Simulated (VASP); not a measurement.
# OsIBr in VASP: notebook, part 2 of 2

VASP 6.6.1. Earlier steps stand in the parts before.

### 3 Relaxation of cell and atoms, PBEsol

This run uses another cell than the first one.

The input, INCAR:

```
SYSTEM = OsIBr
  PREC = Accurate
  ENCUT = 500
  EDIFF = 1E-7
  ISMEAR = -1
  SIGMA = 0.02
  LREAL = .FALSE.
  LASPH = .TRUE.
  NELM = 120
  ALGO = Normal
  ISIF = 3
  LWAVE = .FALSE.
  LCHARG = .FALSE.
  LDIPOL = .TRUE.
  IDIPOL = 3
  DIPOL = 0.5 0.5 0.291
  GGA = PS
  IBRION = 2
  NSW = 80
  EDIFFG = -0.005
  GGA_COMPAT = .FALSE.
  NELMIN = 4
  NELMDL = -8
  LATTICE_CONSTRAINTS = .TRUE. .TRUE. .FALSE.
```

The input, KPOINTS:

```
Automatic mesh
0
G
  12 12 1
  0 0 0
```

The input, POSCAR:

```
OsIBr
1.0
    3.7768535928      0.0000000000      0.0000000000
   -1.8884267964      3.2708511578      0.0000000000
    0.0000000000      0.0000000000     30.9119133568
Os Br I
1 1 1
Direct
    0.3333333333      0.6666666667      0.2844594817
    0.6666666667      0.3333333333      0.3470493565
    0.6666666667      0.3333333333      0.2419408150
```

Potentials or basis: VASP PAW PBE potentials, release 64 (Os, Br, I).

Started as:

```sh
> cat potpaw_PBE.64/Os/POTCAR potpaw_PBE.64/Br/POTCAR potpaw_PBE.64/I/POTCAR > POTCAR
> mpirun -np 1 vasp_std > vasp.out
```

OUTCAR:

```text
SYSTEM = OsIBr
   PREC = Accurate
   ENCUT = 500
   EDIFF = 1E-7
   ISMEAR = -1
   LREAL = .FALSE.
   LASPH = .TRUE.
   NELM = 120
   ISIF = 3
   GGA = PS
   IBRION = 2
   NSW = 80
   EDIFFG = -0.005
   NELMIN = 4
   NELMDL = -8

 ion  position               nearest neighbor table
   1  0.333  0.667  0.284-   3 2.55   3 2.55   3 2.55   2 2.92   2 2.92   2 2.92
   2  0.667  0.333  0.347-   1 2.92   1 2.92   1 2.92
   3  0.667  0.333  0.242-   1 2.55   1 2.55   1 2.55

  LATTYP: Found a hexagonal cell.
 ALAT       =     3.7768535928
 C/A-ratio  =     8.1845675500

  Lattice vectors:

 A1 = (   3.7768535928,   0.0000000000,   0.0000000000)
 A2 = (  -1.8884267964,   3.2708511578,   0.0000000000)
 A3 = (   0.0000000000,   0.0000000000,  30.9119133568)

Analysis of symmetry for initial positions (statically):
=====================================================================
 Subroutine PRICEL returns:
 Original cell was already a primitive cell.

 Routine SETGRP: Setting up the symmetry group for a
 hexagonal supercell.

 Subroutine GETGRP returns: Found  6 space group operations
 (whereof  6 operations were pure point group operations)
 out of a pool of 24 trial point group operations.

The static configuration has the point symmetry C_3v.

[... 348 lines left out ...]
 Free energy of the ion-electron system (eV)
  ---------------------------------------------------
  ext. energy  EPLUGINS =         0.00000000
  ---------------------------------------------------
  free energy    TOTEN  =       -13.41679111 eV

  energy without entropy =      -13.41679110  energy(sigma->0) =      -13.41679111

 E-fermi :  -1.9313     XC(G=0):  -2.3909

 val. band max:       -2.2114929534   @ k =   0.3333   0.3333   0.0000
 cond. band min:      -1.6394844695   @ k =   0.5000   0.0000   0.0000
 fundamental gap:      0.5720084839
 Fermi energy:        -1.9313352406

 k-point     1 :       0.0000    0.0000    0.0000
  band No.  band energies     occupation
      1     -18.4546      2.00000
      2     -17.4722      2.00000
      3      -9.2628      2.00000
      4      -7.3244      2.00000
      5      -7.3244      2.00000
      6      -5.4052      2.00000
      7      -5.1732      2.00000
      8      -5.1732      2.00000
      9      -3.4014      2.00000
     10      -2.8167      2.00000
     11      -2.8167      2.00000
     12      -0.8655      0.00000
     13      -0.8655      0.00000
     14      -0.2914      0.00000
[... 313 lines left out ...]
      4      -9.0295      2.00000
      5      -7.7981      2.00000
      6      -6.7182      2.00000
      7      -6.3202      2.00000
      8      -5.6029      2.00000
      9      -4.1895      2.00000
     10      -3.6534      2.00000
     11      -2.2115      2.00000
     12      -1.4407      0.00000
     13      -0.9758      0.00000
     14       1.1812      0.00000
     15       1.5671      0.00000

------------------------ aborting loop because EDIFF is reached ----------------------------------------

 vacuum level on the upper side and lower side of the slab       (xc-potential included)         1.072        -1.091

  FORCE on cell =-STRESS in cart. coord.  units (eV):
  Direction    XX          YY          ZZ          XY          YZ          ZX
  --------------------------------------------------------------------------------------
  -------------------------------------------------------------------------------------
  Total        0.0016180      0.0016180     -0.0049218      0.0000000      0.0000000     -0.0000000
  in kB        0.0069984      0.0069984     -0.0212884      0.0000000      0.0000000     -0.0000000
  external PRESSURE =      -0.0024305 kB  Pullay stress =       0.0000000 kB
[... 18 lines left out ...]
  FREE ENERGIE OF THE ION-ELECTRON SYSTEM (eV)
  ---------------------------------------------------
  free  energy   TOTEN  =       -13.4167911145 eV

  energy  without entropy=      -13.4167911001  energy(sigma->0) =      -13.41679111

 reached required accuracy - stopping structural energy minimisation

 vacuum level on the upper side and lower side of the slab         3.116         0.915
```

Wall time 14 min (1 thread of Intel Xeon Platinum 8488C (Sapphire Rapids), shared host); peak memory 0.6 GiB.

What came out:

```yaml
Free_energy: -13.4168 eV
Relaxed_cell: a = 3.720 Å, b = 3.720 Å, c = 30.912 Å, α = 90.00°, β = 90.00°, γ = 120.00°
Space_group_after_relaxing_to_0.1_Å: P3m1 (No. 156)
Energy_gained_by_relaxing: 11.5 meV/atom
Ionic_steps: 13
Band_gap_on_the_k_mesh: 0.57 eV (least direct gap 0.77 eV)
```

Step by step:
| step | energy change (eV) | largest force (eV/Å) | pressure (GPa) | volume (Å³) |
| --- | --- | --- | --- | --- |
| 1 | 0.0000 | 0.5071 | -0.68 | 381.87 |
| 2 | 0.0039 | 0.9488 | 0.74 | 360.45 |
| 3 | -0.0307 | 0.3326 | -0.05 | 371.18 |
| 4 | -0.0340 | 0.1015 | -0.02 | 369.26 |
| 5 | -0.0340 | 0.0740 | -0.03 | 369.47 |
| 6 | -0.0344 | 0.0399 | -0.01 | 369.67 |
| 7 | -0.0345 | 0.0188 | 0.01 | 369.81 |
| 8 | -0.0345 | 0.0492 | 0.04 | 370.09 |
| 9 | -0.0346 | 0.0180 | 0.02 | 369.93 |
| 10 | -0.0346 | 0.0369 | -0.03 | 370.92 |
| 11 | -0.0346 | 0.0076 | 0.00 | 370.39 |
| 12 | -0.0346 | 0.0059 | 0.00 | 370.36 |
| 13 | -0.0346 | 0.0018 | 0.00 | 370.42 |

Final structure:
```
Os Br I
1.0
     3.71977    0.00000    0.00000
    -1.85989    3.22142    0.00000
     0.00000    0.00000   30.91191
Os Br I
1 1 1
Direct
  0.33333 0.66667 0.28480
  0.66667 0.33333 0.34624
  0.66667 0.33333 0.24241
```

Caveat: the relaxation moved the vacuum too, so the length across it says nothing of the material; the PAW data sets were made with another functional, which shifts forces and pressure a little; spin-orbit coupling is left out, which moves the levels of the heavy elements.

### 4 Relaxation of cell and atoms, LDA

This run uses another cell than the first one.

The input, INCAR:

```
SYSTEM = OsIBr
PREC = Accurate ; ENCUT = 500
EDIFF = 1E-7 ; ISMEAR = -1
SIGMA = 0.02 ; LREAL = .False.
LASPH = .True. ; NELM = 120
ALGO = Normal ; ISIF = 3
LWAVE = .False. ; LCHARG = .False.
LDIPOL = .True. ; IDIPOL = 3
DIPOL = 0.5 0.5 0.291 ; IBRION = 2
NSW = 80 ; EDIFFG = -0.005
GGA_COMPAT = .False. ; NELMIN = 4
NELMDL = -8 ; LATTICE_CONSTRAINTS = .TRUE. .TRUE. .FALSE.
```

The input, KPOINTS:

```
regular mesh
0
Gamma
  12 12 1
  0 0 0
```

POSCAR is that of step 3.

Potentials or basis: VASP PAW LDA potentials, release 64 (Os, Br, I).

Started as:

```sh
> cat potpaw_LDA.64/Os/POTCAR potpaw_LDA.64/Br/POTCAR potpaw_LDA.64/I/POTCAR > POTCAR
> mpirun -np 1 vasp_std > vasp.out
```

It took 14 min on 1 thread of Intel Xeon Platinum 8488C (Sapphire Rapids), shared host; peak memory 0.48 GiB.

Results (log left out):

| Item | Value |
| --- | --- |
| Free energy | -14.3429 eV |
| Relaxed cell | a = 3.689 Å, b = 3.689 Å, c = 30.912 Å, α = 90.00°, β = 90.00°, γ = 120.00° |
| Space group after relaxing (to 0.1 Å) | P3m1 (No. 156) |
| Energy gained by relaxing | 27.5 meV/atom |
| Ionic steps | 12 |
| Band gap on the k mesh | 0.56 eV (least direct gap 0.73 eV) |

Forces in eV/Å, atoms in the order of the input:
```
Os   0.000  0.000  0.003
Br   0.000  0.000 -0.001
I    0.000  0.000 -0.002
```

Step by step:
| step | energy change (eV) | largest force (eV/Å) | pressure (GPa) | volume (Å³) |
| --- | --- | --- | --- | --- |
| 1 | 0.0000 | 0.7876 | -1.05 | 381.87 |
| 2 | 0.0186 | 1.6258 | 1.30 | 348.98 |
| 3 | -0.0738 | 0.5085 | -0.08 | 365.65 |
| 4 | -0.0811 | 0.1678 | -0.04 | 362.68 |
| 5 | -0.0813 | 0.1149 | -0.04 | 363.09 |
| 6 | -0.0821 | 0.0564 | 0.00 | 363.20 |
| 7 | -0.0824 | 0.0325 | 0.04 | 363.32 |
| 8 | -0.0825 | 0.0550 | -0.04 | 365.12 |
| 9 | -0.0826 | 0.0170 | -0.01 | 364.33 |
| 10 | -0.0826 | 0.0143 | 0.00 | 364.27 |
| 11 | -0.0826 | 0.0054 | 0.00 | 364.40 |
| 12 | -0.0826 | 0.0029 | 0.00 | 364.38 |

Final structure:
```xyz
3
Lattice="3.6894 0.0000 0.0000 -1.8447 3.1951 0.0000 0.0000 0.0000 30.9119" Properties=species:S:1:pos:R:3 pbc="T T T"
Os    0.0000    2.1301    8.8083
Br    1.8447    1.0650   10.6913
I     1.8447    1.0650    7.5004
```

Levels at points of the mesh, in eV from the valence-band top:
```tsv
k point	band 8	band 9	band 10	band 11	band 12	band 13	band 14	band 15
(0.00, 0.00, 0.00)	-3.05	-1.25	-0.61	-0.61	1.35	1.35	1.90	3.10
(0.50, 0.00, 0.00)	-3.10	-2.14	-0.76	-0.73	0.56	1.27	2.16	4.67
```

Caveat: the relaxation moved the vacuum too, so the length across it says nothing of the material; spin-orbit coupling is left out, which moves the levels of the heavy elements.

### 5 The runs side by side

| level | potentials or basis | cell | gap on the mesh (eV) | relaxed volume (Å³/atom) |
| --- | --- | --- | --- | --- |
| PBE | VASP PAW PBE potentials, release 64 (Os, Br, I) | relaxed from a = 3.642, b = 3.642, c = 18.000 Å, angles 90.0, 90.0, 120.0°, 3 atoms, atomic positions A | 0.57 | 74.10 |
| PBEsol | VASP PAW PBE potentials, release 64 (Os, Br, I) | relaxed from a = 3.777, b = 3.777, c = 30.912 Å, angles 90.0, 90.0, 120.0°, 3 atoms, atomic positions B | 0.57 | 123.47 |
| LDA | VASP PAW LDA potentials, release 64 (Os, Br, I) | relaxed from a = 3.777, b = 3.777, c = 30.912 Å, angles 90.0, 90.0, 120.0°, 3 atoms, atomic positions B | 0.56 | 121.46 |

Alike in all rows: task relaxation of cell and atoms; no spin polarisation; k mesh 12 × 12 × 1; cutoff (eV) 500; smearing fermi-dirac 0.02 eV.

Caveats: the relaxation moved the vacuum too, so the length across it says nothing of the material; spin-orbit coupling is left out, which moves the levels of the heavy elements; the PAW data sets were made with another functional, which shifts forces and pressure a little (at least some runs).

Total energies depend on the potentials used, so only differences within one code and one set of settings carry meaning.
